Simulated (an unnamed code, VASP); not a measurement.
Hf3TiN4: VASP beside the unnamed code

```
CELL_PARAMETERS angstrom
4.39880 0.00000 0.00000
0.00000 4.39880 0.00000
0.00000 0.00000 4.39880
ATOMIC_POSITIONS crystal
Hf 0.50000 0.00000 0.00000
Hf 0.00000 0.00000 0.50000
Hf 0.00000 0.50000 0.00000
Ti 0.50000 0.50000 0.50000
N 0.00000 0.50000 0.50000
N 0.50000 0.50000 0.00000
N 0.00000 0.00000 0.00000
N 0.50000 0.00000 0.50000
```

Alike in both runs: task single point; functional PBE; k mesh 8 × 8 × 8; occupations gaussian, width 0.1 eV; no spin polarisation.

|  | VASP | unnamed code |
| --- | --- | --- |
| version | VASP 6.6.1 | unnamed code |
| potentials or method | VASP PAW PBE potentials, release 64 (Hf_pv, Ti_sv, N) | scalar-relativistic, plane waves, PAW |
| plane-wave cutoff (eV) | 520 | 420 |
| valence electrons in the cell | 62 | 110 |

|  | VASP | unnamed code | unnamed code less VASP |
| --- | --- | --- | --- |
| gap on the k mesh at the Fermi level (eV) | none | none | - |
| pressure (GPa) | 16.6 | 18.4 | +1.85 |

A gap of «none» marks a metal or a gap that the smearing closes. VASP's potentials hold 62 valence electrons a cell and the unnamed code's 110, so a difference there can come from the potentials and not from the codes.

Spin-orbit coupling is off throughout.

How long it took:

|  | VASP | unnamed code |
| --- | --- | --- |
| wall time | not given | 3.9 s |
| run on | 1 core | 4 threads |
| processor | Intel Xeon Platinum 8124M (Skylake/Cascade Lake) | Arm Neoverse V1 |
| launch command | `mpirun -np 1 vasp_std > vasp.out` | `dft run input.yaml --threads 4 --pin off --max-ram 8192MiB --backend cpu --events-out ev --progress --plain --runs-dir out` |

Each time is that of a single run on a host shared with other jobs, which can slow it. A run may also have computed things that aren't shown. The unnamed code was a development build. These times show the scale of the cost.
